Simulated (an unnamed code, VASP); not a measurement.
One calculation of TlBr, two programs

```
Tl Br
1.0
     3.98000    0.00000    0.00000
     0.00000    3.98000    0.00000
     0.00000    0.00000    3.98000
Tl Br
1 1
Direct
  0.00000 0.00000 0.00000
  0.50000 0.50000 0.50000
```

Alike in both runs: task relaxation of cell and atoms; functional PBE; k mesh 7 × 7 × 7; occupations fermi-dirac, width 0.05 eV; no spin polarisation.

|  | VASP | unnamed code |
| --- | --- | --- |
| version | VASP 6.6.1 | unnamed code |
| potentials or method | VASP PAW PBE potentials, release 64 (Tl_d, Br), cutoff 500 eV | all-electron LAPW, scalar-relativistic |

```csv
,VASP,unnamed code,unnamed code less VASP
relaxed volume (Å³/atom),33.28,33.20,-0.084
relaxed length of the cell vector where the two differ most in proportion (Å),4.053,4.049,-0.0034
```

The unnamed code ran all-electron here, and VASP with PAW potentials.

Spin-orbit coupling is off throughout.

Run times:

- unnamed code: 16 s of wall time on 1 thread of an Arm Neoverse V1, started by `dft run input.yaml --threads 1 --pin off --max-ram 3072MiB --backend cpu --events-out ev --progress --plain --runs-dir out`.

Each run was timed once on a shared host, so it is rough. The unnamed code's time covers its whole relaxation, of 4 steps. The unnamed code was a development build. These times show the scale of the cost.
